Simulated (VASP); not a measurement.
# Si16O (a cell with a defect) in VASP: notebook

Si16O (a cell with a defect) is run at these levels: PBE; tasks: single point.

Program: VASP 6.6.1. These are calculated values, not measurements. Logs are shortened: lines on timing, memory, paths and dates and some standing lists are left out, and cuts for length are marked.

**1. The cell of the first run**

The cell holds a defect, 17 atoms: a = 7.679 Å, b = 7.679 Å, c = 7.679 Å, α = 60.00°, β = 60.00°, γ = 60.00°.

**2. Single point, PBE, collinear spin, ferromagnetic start**

Input file INCAR:

```
ALGO = Normal
EDIFF = 1E-7
ENCUT = 520
GGA = PE
ISIF = 2
ISMEAR = -1
ISPIN = 2
LASPH = True
LCHARG = True
LELF = True
LORBIT = 11
LREAL = Auto
LVHAR = True
LWAVE = False
MAGMOM = 0 0 0 0 0 0 0 0 0 0 0 0 0 0 0 0 1
NBANDS = 53
NELM = 150
PREC = Accurate
SIGMA = 0.02
```

Input file KPOINTS:

```
k-points
0
Gamma
  2 2 2
```

Input file POSCAR:

```
Si16O
1.0
    0.0000000000      5.4300000000      5.4300000000
    5.4300000000      0.0000000000      5.4300000000
    5.4300000000      5.4300000000      0.0000000000
Si O
16 1
Direct
    0.0289686924     -0.0491528545     -0.0279742173
    0.1472744015      0.0762799263      0.0991528545
    0.0287200737     -0.0451657459      0.4817219153
    0.1306813996      0.1398342541      0.5897421731
   -0.0426151013      0.5235727440      0.0286556169
    0.1355524862      0.5670626151      0.1573572744
   -0.0570810313      0.4984438306      0.5360128913
    0.0950368324      0.5796040516      0.6761418048
    0.5028176796      0.0906629834     -0.0626887661
    0.6685359116      0.1319429098      0.1096224678
    0.4938121547      0.0187108656      0.4783609576
    0.6549355433      0.1521362799      0.5677900552
    0.5158839779      0.5005248619      0.0013904236
    0.5824309392      0.6954143646      0.0973664825
    0.4839318600      0.5180570902      0.4635635359
    0.5678084715      0.6659852670      0.6313259669
    0.9330478821      0.2977071823      1.0724217311
```

Potentials or basis: VASP PAW PBE potentials, release 64 (Si, O).

Started as:

```sh
cat potpaw_PBE.64/Si/POTCAR potpaw_PBE.64/O/POTCAR > POTCAR
mpirun -np 1 vasp_std > vasp.out
```

OUTCAR:

```text
EDIFF = 1E-7
   ENCUT = 520
   GGA = PE
   ISIF = 2
   ISMEAR = -1
   ISPIN = 2
   LASPH = True
   LORBIT = 11
   LREAL = Auto
   NELM = 150
   PREC = Accurate

 ion  position               nearest neighbor table
   1  0.029  0.951  0.972-  10 2.33   2 2.33   4 2.43   6 2.44
   2  0.147  0.076  0.099-  17 1.68   1 2.33   3 2.40   9 2.40   5 2.85
   3  0.029  0.955  0.482-  12 2.39   2 2.40   8 2.40   4 2.50
   4  0.131  0.140  0.590-  11 2.28   7 2.31   1 2.43   3 2.50
   5  0.957  0.524  0.029-  17 1.68   8 2.25   6 2.26  14 2.38   2 2.85
   6  0.136  0.567  0.157-   5 2.26  13 2.42   7 2.42   1 2.44
   7  0.943  0.498  0.536-   4 2.31   8 2.36  16 2.37   6 2.42
   8  0.095  0.580  0.676-   5 2.25   7 2.36   3 2.40  15 2.51
   9  0.503  0.091  0.937-  12 2.35   2 2.40  10 2.44  14 2.50
  10  0.669  0.132  0.110-  13 2.32   1 2.33  11 2.34   9 2.44
  11  0.494  0.019  0.478-  16 2.23   4 2.28  10 2.34  12 2.42
  12  0.655  0.152  0.568-  15 2.32   9 2.35   3 2.39  11 2.42
  13  0.516  0.501  0.001-  14 2.30  10 2.32  16 2.37   6 2.42
  14  0.582  0.695  0.097-  13 2.30  15 2.33   5 2.38   9 2.50
  15  0.484  0.518  0.464-  12 2.32  14 2.33   8 2.51  16 2.53
  16  0.568  0.666  0.631-  11 2.23  13 2.37   7 2.37  15 2.53
  17  0.933  0.298  0.072-   2 1.68   5 1.68

  LATTYP: Found a face centered cubic cell.
 ALAT       =    10.8600000000

  Lattice vectors:

 A1 = (   0.0000000000,   5.4300000000,   5.4300000000)
 A2 = (   5.4300000000,   0.0000000000,   5.4300000000)
 A3 = (   5.4300000000,   5.4300000000,   0.0000000000)

Analysis of symmetry for initial positions (statically):
=====================================================================
 Subroutine PRICEL returns:
 Original cell was already a primitive cell.

 Routine SETGRP: Setting up the symmetry group for a
 face centered cubic supercell.

 Subroutine GETGRP returns: Found  1 space group operations
 (whereof  1 operations were pure point group operations)
 out of a pool of 48 trial point group operations.

The static configuration has the point symmetry C_1 .

Analysis of symmetry for dynamics (positions and initial velocities):
=====================================================================
 Subroutine PRICEL returns:
 Original cell was already a primitive cell.

 Routine SETGRP: Setting up the symmetry group for a
 face centered cubic supercell.

 Subroutine GETGRP returns: Found  1 space group operations
 (whereof  1 operations were pure point group operations)
 out of a pool of 48 trial point group operations.
[... 172 lines left out ...]
  ext. energy  EPLUGINS =         0.00000000
  ---------------------------------------------------
  free energy    TOTEN  =       -90.95545951 eV

  energy without entropy =      -90.95545552  energy(sigma->0) =      -90.95545751

 E-fermi :   6.2681     XC(G=0):  -9.5908

 val. band max:        6.0631037762   @ k =   0.0000   0.0000   0.0000
 cond. band min:       6.4732251783   @ k =   0.0000   0.0000   0.0000
 fundamental gap:      0.4101214021
 Fermi energy:         6.2681139122

 spin component 1

 k-point     1 :       0.0000    0.0000    0.0000
  band No.  band energies     occupation
      1     -14.6240      1.00000
      2      -5.7593      1.00000
      3      -4.3724      1.00000
      4      -3.6192      1.00000
      5      -3.5286      1.00000
      6      -3.3637      1.00000
[... 389 lines left out ...]
     46      10.0938      0.00000
     47      10.1956      0.00000
 Fermi energy:         6.2681139122

 spin component 2

 k-point     1 :       0.0000    0.0000    0.0000
  band No.  band energies     occupation
      1     -14.6240      1.00000
      2      -5.7593      1.00000
      3      -4.3724      1.00000
      4      -3.6192      1.00000
      5      -3.5286      1.00000
      6      -3.3637      1.00000
[... 389 lines left out ...]
     46      10.0938      0.00000
     47      10.1956      0.00000
 [bands above 47 left out]

------------------------ aborting loop because EDIFF is reached ----------------------------------------

  FORCE on cell =-STRESS in cart. coord.  units (eV):
  Direction    XX          YY          ZZ          XY          YZ          ZX
  --------------------------------------------------------------------------------------
  -------------------------------------------------------------------------------------
  Total        5.9418462      5.2387394      2.5558834     -1.3185146     -3.9717601      2.8135855
  in kB       29.7305198     26.2124667     12.7885744     -6.5972970    -19.8730307     14.0780081
  external PRESSURE =      22.9105203 kB  Pullay stress =       0.0000000 kB

 VOLUME and BASIS-vectors are now :
 -----------------------------------------------------------------------------
  energy-cutoff  :      520.00
  volume of cell :      320.21
      direct lattice vectors                 reciprocal lattice vectors
     0.000000000  5.430000000  5.430000000    -0.092081031  0.092081031  0.092081031
     5.430000000  0.000000000  5.430000000     0.092081031 -0.092081031  0.092081031
     5.430000000  5.430000000  0.000000000     0.092081031  0.092081031 -0.092081031

 POSITION                                       TOTAL-FORCE (eV/Angst)
 -----------------------------------------------------------------------------------
     10.44120      5.43540      5.32040        -0.955168      0.421892      0.113256
      0.95260      1.33810      1.21390        -0.235440      1.006354     -0.291660
      7.80050      2.77170      5.34070         0.492875      0.136451      0.645959
      3.96160      3.91190      1.46890        -0.333437     -0.140096     -2.079252
      2.99860      5.35420      8.04160         0.356856     -0.979144     -0.361145
      3.93360      1.59050      3.81520         0.871615      0.229306      0.596158
[... 9 lines left out ...]
      7.04440      6.51130      6.69950        -1.846125      0.502631     -1.372997
      2.00980      5.45970      6.68300         0.504766      0.576066     -0.001515
 -----------------------------------------------------------------------------------
    total drift:                                0.001004     -0.000206      0.001775

  FREE ENERGIE OF THE ION-ELECTRON SYSTEM (eV)
  ---------------------------------------------------
  free  energy   TOTEN  =       -90.9554595059 eV

  energy  without entropy=      -90.9554555240  energy(sigma->0) =      -90.95545751

 total charge

# of ion       s       p       d       tot
------------------------------------------
    1        0.754   0.930   0.000   1.684
    2        0.745   0.901   0.000   1.645
    3        0.756   0.893   0.000   1.649
    4        0.745   0.926   0.000   1.671
    5        0.747   0.942   0.000   1.689
    6        0.752   0.922   0.000   1.674
[... 9 lines left out ...]
   16        0.747   0.940   0.000   1.687
   17        1.584   3.567   0.000   5.151
--------------------------------------------------
tot         13.599  18.332   0.000  31.932

 magnetization (x)

# of ion       s       p       d       tot
------------------------------------------
    1        0.000  -0.000   0.000   0.000
    2        0.000   0.000   0.000   0.000
    3        0.000  -0.000   0.000  -0.000
    4       -0.000  -0.000   0.000  -0.000
    5        0.000   0.000   0.000   0.000
    6       -0.000  -0.000   0.000  -0.000
[... 9 lines left out ...]
   16       -0.000  -0.000   0.000  -0.000
   17        0.000  -0.000   0.000  -0.000
--------------------------------------------------
tot          0.000  -0.000   0.000  -0.000
```

OSZICAR:

```text
N       E                     dE             d eps       ncg     rms          rms(c)
DAV:   1     0.190067478987E+03    0.19007E+03   -0.26938E+04  1696   0.109E+03
DAV:   2    -0.731539493801E+02   -0.26322E+03   -0.24760E+03  2047   0.175E+02
DAV:   3    -0.931538510440E+02   -0.20000E+02   -0.19692E+02  2160   0.448E+01
DAV:   4    -0.935379783209E+02   -0.38413E+00   -0.38321E+00  2160   0.742E+00
DAV:   5    -0.935451546401E+02   -0.71763E-02   -0.71725E-02  2179   0.990E-01    0.171E+01
DAV:   6    -0.911093400992E+02    0.24358E+01   -0.70972E+00  2432   0.144E+01    0.970E+00
DAV:   7    -0.910493513874E+02    0.59989E-01   -0.33934E+00  1867   0.588E+00    0.466E+00
DAV:   8    -0.909657278895E+02    0.83623E-01   -0.75862E-01  2312   0.431E+00    0.223E+00
DAV:   9    -0.909566475763E+02    0.90803E-02   -0.17991E-01  1926   0.183E+00    0.896E-01
DAV:  10    -0.909525190996E+02    0.41285E-02   -0.11453E-01  2048   0.138E+00    0.350E-01
DAV:  11    -0.909552904293E+02   -0.27713E-02   -0.18367E-02  1944   0.491E-01    0.284E-01
DAV:  12    -0.909554126410E+02   -0.12221E-03   -0.14938E-03  2128   0.168E-01    0.145E-01
DAV:  13    -0.909554230322E+02   -0.10391E-04   -0.98966E-04  2040   0.125E-01    0.508E-02
DAV:  14    -0.909554535337E+02   -0.30502E-04   -0.12522E-04  2064   0.503E-02    0.167E-02
DAV:  15    -0.909554577859E+02   -0.42522E-05   -0.10194E-05  2008   0.136E-02    0.803E-03
DAV:  16    -0.909554589121E+02   -0.11262E-05   -0.15965E-06  2064   0.579E-03    0.396E-03
DAV:  17    -0.909554594236E+02   -0.51148E-06   -0.75668E-07  1880   0.340E-03    0.178E-03
DAV:  18    -0.909554595059E+02   -0.82335E-07   -0.98261E-08  1448   0.141E-03
   1 F= -.90955460E+02 E0= -.90955458E+02  d E =-.398187E-05  mag=     0.0000
```

stdout:

```text
POSCAR found type information on POSCAR SiO
 POSCAR found :  2 types and      17 ions
 scaLAPACK will be used
 LDA part: xc-table for (Slater+PW92), standard interpolation
 POSCAR, INCAR and KPOINTS ok, starting setup
 FFT: planning ... GRIDC
 FFT: planning ... GRID_SOFT
 FFT: planning ... GRID
 WAVECAR not read
 entering main loop
```

It took 7.5 min on 1 thread of Intel Xeon 8481C, shared host; peak memory 0.71 GiB.

What came out:

```
Free energy                                           : -90.9555 eV
Pressure                                              : 2.3 GPa
Largest force                                         : 2.725 eV/Å
Band gap on the k mesh                                : 0.41 eV
Net moment                                            : 0.00 μB per cell
Valence electrons inside the program's atomic spheres : Si 1.68, 1.65, 1.67, 1.69, 1.64, 1.72 (each value once); O 5.15
```

Forces in eV/Å, atoms in the order of the input:
```
Si  -0.955  0.422  0.113
Si  -0.235  1.006 -0.292
Si   0.493  0.136  0.646
Si  -0.333 -0.140 -2.079
Si   0.357 -0.979 -0.361
Si   0.872  0.229  0.596
Si  -0.177 -0.107  0.809
Si  -1.048 -0.878  2.357
Si  -0.053  0.482 -1.165
Si  -0.455 -0.993 -0.742
Si   0.681  0.269  1.641
Si  -0.450  0.126 -0.623
Si   0.127 -1.062 -0.450
Si   0.787  0.097  1.078
Si   1.734  0.313 -0.154
Si  -1.846  0.503 -1.373
O    0.505  0.576 -0.002
```

Stress tensor (GPa, compression positive):
```
 2.97 -0.66  1.41
-0.66  2.62 -1.99
 1.41 -1.99  1.28
```

Caveat: the k points lie up to 0.50 Å⁻¹ apart; the atoms stand as in a frame of molecular dynamics.

**3. Single point, PBE, collinear spin, ferromagnetic start**

Input file INCAR:

```
ALGO = Normal
EDIFF = 1E-6
ENCUT = 520
GGA = PE
ISIF = 2
ISMEAR = -1
ISPIN = 2
LASPH = True
LCHARG = False
LORBIT = 11
LREAL = Auto
LWAVE = False
MAGMOM = 0 0 0 0 0 0 0 0 0 0 0 0 0 0 0 0 1
NBANDS = 53
NELM = 150
PREC = Accurate
SIGMA = 0.02
```

KPOINTS is that of step 2.

Input file POSCAR:

```
Si16O
1.0
    0.0000000000      5.4300000000      5.4300000000
    5.4300000000      0.0000000000      5.4300000000
    5.4300000000      5.4300000000      0.0000000000
Si O
16 1
Direct
    0.0206813996     -0.0555985267     -0.0273480663
    0.1447513812      0.0483977901      0.1208471455
    0.0348710866     -0.0450368324      0.4892173112
    0.1089410681      0.1354972376      0.6098802947
   -0.0465285451      0.5333793738      0.0138213628
    0.1327624309      0.5837200737      0.1473664825
   -0.0518600368      0.5263167587      0.5224125230
    0.1500644567      0.5900828729      0.6350184162
    0.4876795580      0.0676979742     -0.0366298343
    0.6349539595      0.1329650092      0.1151565378
    0.4955985267      0.0300368324      0.4986003683
    0.6640791897      0.1329742173      0.5859944751
    0.5037016575      0.5131307551     -0.0194290976
    0.5966206262      0.7144290976      0.0700828729
    0.4996777164      0.5203222836      0.4563075506
    0.5595119705      0.6403406998      0.6246132597
    0.9350920810      0.2893646409      1.1104143646
```

Potentials or basis: VASP PAW PBE potentials, release 64 (Si, O).

Started as:

```sh
cat potpaw_PBE.64/Si/POTCAR potpaw_PBE.64/O/POTCAR > POTCAR
mpirun -np 1 vasp_std > vasp.out
```

It took 8.1 min on 1 thread of Intel Xeon 8481C, shared host; peak memory 0.71 GiB.

The run converged. Its results:

| Quantity | Value |
| --- | --- |
| Free energy | -91.1880 eV |
| Pressure | 2.5 GPa |
| Largest force | 2.858 eV/Å |
| Band gap on the k mesh | 0.53 eV |
| Net moment | 0.00 μB per cell |
| Valence electrons inside the program's atomic spheres | Si 1.70, 1.65, 1.71, 1.63, 1.73, 1.66, 1.67 (each value once); O 5.12 |

Forces in eV/Å, atoms in the order of the input:
```
Si   1.180 -0.219  0.050
Si   0.951 -1.250  0.276
Si   0.383  0.142  0.504
Si  -0.244  0.066  0.885
Si  -1.530  0.624  0.303
Si   0.111 -0.067 -0.652
Si  -0.905  0.518 -0.275
Si   1.172 -0.808 -1.854
Si   0.298 -1.071  0.620
Si   0.149  0.754  0.453
Si  -1.107 -1.093 -1.447
Si   0.904 -0.085  0.182
Si   0.514  0.669 -0.454
Si  -0.819  0.877 -1.822
Si  -1.889 -0.052  0.136
Si   0.886  0.784  2.602
O   -0.053  0.210  0.494
```

Stress tensor (GPa, compression positive):
```
 2.40  0.20  1.19
 0.20  3.21 -0.91
 1.19 -0.91  1.84
```

Levels at points of the mesh, in eV from the valence-band top:
Spin up:
```tsv
k point	band 31	band 32	band 33	band 34	band 35	band 36	band 37	band 38	band 39	band 40
(0.00, 0.00, 0.00)	-0.86	-0.69	-0.16	-0.10	-0.07	0.53	0.76	0.78	1.08	1.14
(0.50, 0.00, 0.00)	-1.34	-0.90	-0.72	-0.50	-0.42	1.06	1.37	1.53	1.54	1.88
(0.00, 0.50, 0.00)	-1.34	-0.73	-0.56	-0.50	0.00	1.03	1.19	1.36	1.62	1.68
(0.00, 0.00, 0.50)	-1.24	-1.05	-0.68	-0.59	-0.31	1.13	1.17	1.42	1.58	1.77
(0.50, 0.50, 0.50)	-1.25	-1.15	-0.68	-0.49	-0.19	1.17	1.28	1.45	1.62	1.80
(0.50, 0.50, 0.00)	-1.45	-1.23	-1.07	-0.88	-0.01	1.07	1.58	2.21	2.29	2.52
(0.00, 0.50, 0.50)	-1.41	-1.29	-1.12	-0.96	-0.74	1.19	1.48	2.08	2.21	2.42
(0.50, 0.00, 0.50)	-1.37	-1.34	-1.04	-0.86	-0.68	1.29	1.40	2.11	2.22	2.50
```
Spin down:
```
           k point  band 32  band 33  band 34  band 35  band 36  band 37  band 38  band 39
(0.00, 0.00, 0.00)    -0.69    -0.16    -0.10    -0.07     0.53     0.76     0.78     1.08
(0.50, 0.00, 0.00)    -0.90    -0.72    -0.50    -0.42     1.06     1.37     1.53     1.54
(0.00, 0.50, 0.00)    -0.73    -0.56    -0.50     0.00     1.03     1.19     1.36     1.62
(0.00, 0.00, 0.50)    -1.05    -0.68    -0.59    -0.31     1.13     1.17     1.42     1.58
(0.50, 0.50, 0.50)    -1.15    -0.68    -0.49    -0.19     1.17     1.28     1.45     1.62
(0.50, 0.50, 0.00)    -1.23    -1.07    -0.88    -0.01     1.07     1.58     2.21     2.29
(0.00, 0.50, 0.50)    -1.29    -1.12    -0.96    -0.74     1.19     1.48     2.08     2.21
(0.50, 0.00, 0.50)    -1.34    -1.04    -0.86    -0.68     1.29     1.40     2.11     2.22
```

Caveat: the k points lie up to 0.50 Å⁻¹ apart; the atoms stand as in a frame of molecular dynamics.
